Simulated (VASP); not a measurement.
# Ga2O3 (R-3c) in VASP: single point with PBE

Aim: the single point of Ga2O3 with PBE.

All numbers are computed with VASP 6.6.1; they aren't measurements. Logs are shortened: lines on timing, memory, paths and dates and some standing lists are left out, and cuts for length are marked.

## 1. The cell of the first run

It takes space group R-3c (No. 167, trigonal). The conventional cell has a = 5.057 Å, b = 5.057 Å, c = 13.623 Å, α = 90.00°, β = 90.00°, γ = 120.00°. Within 2.6 Å of Ga (site symmetry 3) lie 6 O at 1.95 to 2.10 Å. O (site symmetry 2) has 4 Ga at 1.95 to 2.10 Å and 8 O at 2.66 to 2.88 Å within 2.9 Å.

## 2. Single point, PBE

INCAR reads:

```
SYSTEM = Ga2O3
  ALGO = Normal
  EDIFF = 1E-6
  ENCUT = 600
  GGA = PE
  GGA_COMPAT = .False.
  ISIF = 2
  ISMEAR = 0
  LASPH = .True.
  LCHARG = .True.
  LELF = .True.
  LREAL = .False.
  LVHAR = .True.
  LWAVE = .False.
  NBANDS = 55
  NELM = 120
  PREC = Accurate
  SIGMA = 0.02
```

KPOINTS reads:

```
k-points
0
Gamma
  6 6 6
  0 0 0
```

POSCAR reads:

```
Ga2O3
1.0
    2.5287415191      1.4599695968      4.5410959862
   -2.5287415191      1.4599695968      4.5410959862
    0.0000000000     -2.9199391935      4.5410959862
Ga O
4 6
Direct
    0.3558264931      0.3558264931      0.3558264931
    0.1441735069      0.1441735069      0.1441735069
    0.6441735069      0.6441735069      0.6441735069
    0.8558264931      0.8558264931      0.8558264931
    0.5531077583      0.9468922417      0.2500000000
    0.2500000000      0.5531077583      0.9468922417
    0.9468922417      0.2500000000      0.5531077583
    0.4468922417      0.0531077583      0.7500000000
    0.7500000000      0.4468922417      0.0531077583
    0.0531077583      0.7500000000      0.4468922417
```

Potentials or basis: VASP PAW PBE potentials, release 64 (Ga_d, O).

Launch:

```sh
$ cat potpaw_PBE.64/Ga_d/POTCAR potpaw_PBE.64/O/POTCAR > POTCAR
$ mpirun -np 1 vasp_std > vasp.out
```

OUTCAR:

```text
SYSTEM = Ga2O3
   EDIFF = 1E-6
   ENCUT = 600
   GGA = PE
   ISIF = 2
   ISMEAR = 0
   LASPH = .True.
   LREAL = .False.
   NELM = 120
   PREC = Accurate

 ion  position               nearest neighbor table
   1  0.356  0.356  0.356-   8 1.95  10 1.95   9 1.95   6 2.10   5 2.10   7 2.10   2 2.88
   2  0.144  0.144  0.144-   8 1.95   9 1.95  10 1.95   7 2.10   5 2.10   6 2.10   1 2.88
   3  0.644  0.644  0.644-   5 1.95   7 1.95   6 1.95   9 2.10   8 2.10  10 2.10   4 2.88
   4  0.856  0.856  0.856-   5 1.95   6 1.95   7 1.95  10 2.10   8 2.10   9 2.10   3 2.88
   5  0.553  0.947  0.250-   3 1.95   4 1.95   1 2.10   2 2.10
   6  0.250  0.553  0.947-   4 1.95   3 1.95   1 2.10   2 2.10
   7  0.947  0.250  0.553-   3 1.95   4 1.95   2 2.10   1 2.10
   8  0.447  0.053  0.750-   1 1.95   2 1.95   3 2.10   4 2.10
   9  0.750  0.447  0.053-   2 1.95   1 1.95   3 2.10   4 2.10
  10  0.053  0.750  0.447-   1 1.95   2 1.95   4 2.10   3 2.10

  LATTYP: Found a trigonal (rhomboedric) cell.
 ALAT       =     5.3988515121
 COS(alpha) =     0.5612308261

  Lattice vectors:

 A1 = (   2.5287415191,   1.4599695968,   4.5410959862)
 A2 = (  -2.5287415191,   1.4599695968,   4.5410959862)
 A3 = (   0.0000000000,  -2.9199391935,   4.5410959862)

Analysis of symmetry for initial positions (statically):
=====================================================================
 Subroutine PRICEL returns:
 Original cell was already a primitive cell.

 Routine SETGRP: Setting up the symmetry group for a
 trigonal (rhombohedral) supercell.

 Subroutine GETGRP returns: Found 12 space group operations
 (whereof  6 operations were pure point group operations)
 out of a pool of 12 trial point group operations.

The static configuration has the point symmetry S_6 .
 The point group associated with its full space group is D_3d.

Analysis of symmetry for dynamics (positions and initial velocities):
=====================================================================
 Subroutine PRICEL returns:
 Original cell was already a primitive cell.

 Routine SETGRP: Setting up the symmetry group for a
 trigonal (rhombohedral) supercell.

 Subroutine GETGRP returns: Found 12 space group operations
 (whereof  6 operations were pure point group operations)
 out of a pool of 12 trial point group operations.

The dynamic configuration has the point symmetry S_6 .
 The point group associated with its full space group is D_3d.

 Subroutine INISYM returns: Found 12 space group operations
 (whereof  6 operations are pure point group operations),
 and found     1 'primitive' translations

----------------------------------------------------------------------------------------

                                     Primitive cell

  volume of cell :     100.5912

  direct lattice vectors                    reciprocal lattice vectors
     2.528741519  1.459969597  4.541095986     0.197726812  0.114157628  0.073403719
    -2.528741519  1.459969597  4.541095986    -0.197726812  0.114157628  0.073403719
     0.000000000 -2.919939193  4.541095986     0.000000000 -0.228315257  0.073403719

  length of vectors
     5.398851512  5.398851512  5.398851512     0.239824858  0.239824858  0.239824858

  position of ions in fractional coordinates (direct lattice)
     0.355826493  0.355826493  0.355826493
     0.144173507  0.144173507  0.144173507
     0.644173507  0.644173507  0.644173507
     0.855826493  0.855826493  0.855826493
     0.553107758  0.946892242  0.250000000
     0.250000000  0.553107758  0.946892242
     0.946892242  0.250000000  0.553107758
     0.446892242  0.053107758  0.750000000
     0.750000000  0.446892242  0.053107758
     0.053107758  0.750000000  0.446892242

  ion indices of the primitive-cell ions
   primitive index   ion index
                 1           1
                 2           2
                 3           3
                 4           4
                 5           5
                 6           6
                 7           7
                 8           8
                 9           9
                10          10

----------------------------------------------------------------------------------------

 KPOINTS: k-points

Automatic generation of k-mesh.
 Grid dimensions read from file:
 generate k-points for:    6    6    6

 Generating k-lattice:

  Cartesian coordinates                     Fractional coordinates (reciprocal lattice)
     0.032954469  0.019026271  0.012233953     0.166666667  0.000000000 -0.000000000
    -0.032954469  0.019026271  0.012233953     0.000000000  0.166666667 -0.000000000
     0.000000000 -0.038052543  0.012233953    -0.000000000 -0.000000000  0.166666667

  Length of vectors
     0.039970810  0.039970810  0.039970810

  Shift w.r.t. Gamma in fractional coordinates (k-lattice)
     0.000000000  0.000000000  0.000000000

 Subroutine IBZKPT returns following result:
 ===========================================

 Found     32 irreducible k-points:

 Following reciprocal coordinates:
            Coordinates               Weight
  0.000000  0.000000  0.000000      1.000000
  0.166667  0.000000  0.000000      6.000000
  0.333333  0.000000 -0.000000      6.000000
  0.500000  0.000000  0.000000      3.000000
  0.166667  0.166667  0.000000      6.000000
  0.333333  0.166667  0.000000     12.000000
[... 16 lines left out ...]
  0.500000  0.500000  0.166667      6.000000
 -0.333333  0.500000  0.166667     12.000000
 [... further k-points ...]
   k-points           NKPTS =     32   k-points in BZ     NKDIM =     32   number of bands    NBANDS=     55
   number of dos      NEDOS =    301   number of ions     NIONS =     10
   total plane-waves  NPLWV = 110592
   dimension x,y,z NGX =    48 NGY =   48 NGZ =   48
   dimension x,y,z NGXF=    96 NGYF=   96 NGZF=   96
   ions per type =               4   6
   NGX,Y,Z   is equivalent  to a cutoff of  14.78, 14.78, 14.78 a.u.
   NGXF,Y,Z  is equivalent  to a cutoff of  29.56, 29.56, 29.56 a.u.
 SYSTEM =  Ga2O3
   PREC   = accura    normal or accurate (medium, high low for compatibility)
   ISTART =      0    job   : 0-new  1-cont  2-samecut
   ICHARG =      2    charge: 1-file 2-atom 10-const
   ISPIN  =      1    spin polarized calculation?
   LNONCOLLINEAR =      F non collinear calculations
   LSORBIT =      F    spin-orbit coupling
   LASPH  =      T    aspherical Exc in radial PAW
   ENCUT  =  600.0 eV  44.10 Ry    6.64 a.u.  10.78 10.78 10.78*2*pi/ulx,y,z
   NELM   =    120;   NELMIN=  2; NELMDL= -5     # of ELM steps
   EDIFF  = 0.1E-05   stopping-criterion for ELM
   LREAL  =      F    real-space projection
   EDIFFG = 0.1E-04   stopping-criterion for IOM
   NSW    =      0    number of steps for IOM
   IBRION =     -1    ionic relax: 0-MD 1-quasi-New 2-CG
   NFREE  =      0    steps in history (QN), initial steepest desc. (CG)
   ISIF   =      2    stress and relaxation
   ISYM   =      2    0-nonsym 1-usesym 2-fastsym
   POTIM  = 0.5000    time-step for ionic-motion
   TEBEG  =    0.0;   TEEND  =   0.0 temperature during run
   PSTRESS=    0.0 pullay stress
   NELECT =      88.0000    total number of electrons
   NUPDOWN=      -1.0000    fix difference up-down
   EMIN   =  10.00;   EMAX   =-10.00  energy-range for DOS
   EFERMI =   0.00;   METHOD = LEGACY
   ISMEAR =     0;   SIGMA  =   0.02  broadening in eV -4-tet -1-fermi 0-gaus
   EFERMI_NEDOS =   21; number of points for ismear=-14 and -15
   IALGO  =     38    algorithm
   IMIX   =      4    mixing-type and parameters
     AMIX     =   0.40;   BMIX     =  1.00
     AMIX_MAG =   1.60;   BMIX_MAG =  1.00
  volume/ion in A,a.u.               =      10.06        67.88
  Fermi-wavevector in a.u.,A,eV,Ry     =   1.565726  2.958792 33.354638  2.451497
  Thomas-Fermi vector in A             =   2.668159
   LORBIT       =      0    0 simple, 1 ext, 2 COOP (PROOUT), +10 PAW based schemes
   GGA     = PE    functional components
   LHFCALC =     F    Hartree Fock is set to
   AEXX    =    0.0000 exact exchange contribution
   IVDW    =     0    specifies the selected vdW correction
   LEPSILON=     F    determine dielectric tensor
   LRPA    =     F    only Hartree local field effects (RPA)
 non-spin polarized calculation
 Gauss-broadening in eV      SIGMA  =   0.02
  energy-cutoff  :      600.00
  volume of cell :      100.59
 maximum number of plane-waves:      3378
 NGX is ok and might be reduce to    48

 number of electron      88.0000001 magnetization

 Free energy of the ion-electron system (eV)
  ---------------------------------------------------
  ext. energy  EPLUGINS =         0.00000000
  ---------------------------------------------------
  free energy    TOTEN  =       -59.40817910 eV

  energy without entropy =      -59.40817910  energy(sigma->0) =      -59.40817910

 E-fermi :   4.2225     XC(G=0): -11.9625

 val. band max:        4.1043737932   @ k =  -0.1667   0.1667   0.0000
 cond. band min:       6.4979862963   @ k =   0.0000   0.0000   0.0000
 fundamental gap:      2.3936125031
 Fermi energy:         4.2224906500

 k-point     1 :       0.0000    0.0000    0.0000
  band No.  band energies     occupation
      1     -14.5794      2.00000
      2     -12.7200      2.00000
      3     -12.7200      2.00000
      4     -12.6965      2.00000
      5     -12.6777      2.00000
      6     -12.6777      2.00000
[... 47 lines left out ...]
     54      14.9970      0.00000
     55      16.0700      0.00000

 k-point     2 :       0.1667    0.0000    0.0000
  band No.  band energies     occupation
      1     -14.4614      2.00000
      2     -12.8427      2.00000
      3     -12.7320      2.00000
      4     -12.7273      2.00000
      5     -12.6869      2.00000
      6     -12.6668      2.00000
[... 47 lines left out ...]
     54      15.5958      0.00000
     55      15.8932      0.00000
[... 1216 lines left out ...]
     54      16.0238      0.00000
     55      16.1074      0.00000

 k-point    24 :      -0.3333    0.5000    0.1667
  band No.  band energies     occupation
      1     -13.6160      2.00000
      2     -13.3263      2.00000
      3     -13.0395      2.00000
      4     -12.9248      2.00000
      5     -12.7140      2.00000
      6     -12.6751      2.00000
[... 47 lines left out ...]
     54      15.8580      0.00000
     55      16.1494      0.00000

 [... further k-points ...]

------------------------ aborting loop because EDIFF is reached ----------------------------------------

  FORCE on cell =-STRESS in cart. coord.  units (eV):
  Direction    XX          YY          ZZ          XY          YZ          ZX
  --------------------------------------------------------------------------------------
  -------------------------------------------------------------------------------------
  Total        0.4833397      0.4833397      0.4058373     -0.0000000      0.0000000      0.0000000
  in kB        7.6984425      7.6984425      6.4640155     -0.0000000      0.0000000      0.0000000
  external PRESSURE =       7.2869668 kB  Pullay stress =       0.0000000 kB

 VOLUME and BASIS-vectors are now :
 -----------------------------------------------------------------------------
  energy-cutoff  :      600.00
  volume of cell :      100.59
      direct lattice vectors                 reciprocal lattice vectors
     2.528741519  1.459969597  4.541095986     0.197726812  0.114157628  0.073403719
    -2.528741519  1.459969597  4.541095986    -0.197726812  0.114157628  0.073403719
     0.000000000 -2.919939193  4.541095986     0.000000000 -0.228315257  0.073403719

 POSITION                                       TOTAL-FORCE (eV/Angst)
 -----------------------------------------------------------------------------------
      0.00000      0.00000      4.84753         0.000000      0.000000      0.014130
      0.00000      0.00000      1.96412         0.000000     -0.000000     -0.014130
      0.00000      0.00000      8.77576         0.000000     -0.000000     -0.014130
      0.00000      0.00000     11.65917         0.000000      0.000000      0.014130
     -0.99578      1.45997      7.94692         0.001790     -0.000000      0.000000
     -0.76648     -1.59235      7.94692        -0.000895      0.001551      0.000000
      1.76226      0.13239      7.94692        -0.000895     -0.001551      0.000000
      0.99578     -1.45997      5.67637        -0.001790     -0.000000      0.000000
      0.76648      1.59235      5.67637         0.000895     -0.001551      0.000000
     -1.76226     -0.13239      5.67637         0.000895      0.001551      0.000000
 -----------------------------------------------------------------------------------
    total drift:                                0.000000      0.000000      0.000000

  FREE ENERGIE OF THE ION-ELECTRON SYSTEM (eV)
  ---------------------------------------------------
  free  energy   TOTEN  =       -59.4081791037 eV

  energy  without entropy=      -59.4081791037  energy(sigma->0) =      -59.40817910
```

It took 4.6 min on 1 thread of Intel Xeon Platinum 8375C at 2.90GHz (Ice Lake), shared host; peak memory 0.4 GiB.

Results:

```yaml
Free_energy: -59.4082 eV
Pressure: 0.7 GPa
Largest_force: 0.014 eV/Å
Band_gap_on_the_k_mesh: 2.39 eV (least direct gap 2.63 eV)
```

Forces in eV/Å, atoms in the order of the input:
```
Ga   0.000  0.000  0.014
Ga   0.000  0.000 -0.014
Ga   0.000  0.000 -0.014
Ga   0.000  0.000  0.014
O    0.002  0.000  0.000
O   -0.001  0.002  0.000
O   -0.001 -0.002  0.000
O   -0.002  0.000  0.000
O    0.001 -0.002  0.000
O    0.001  0.002  0.000
```

Stress tensor (GPa, compression positive):
```
0.77 0.00 0.00
0.00 0.77 0.00
0.00 0.00 0.65
```
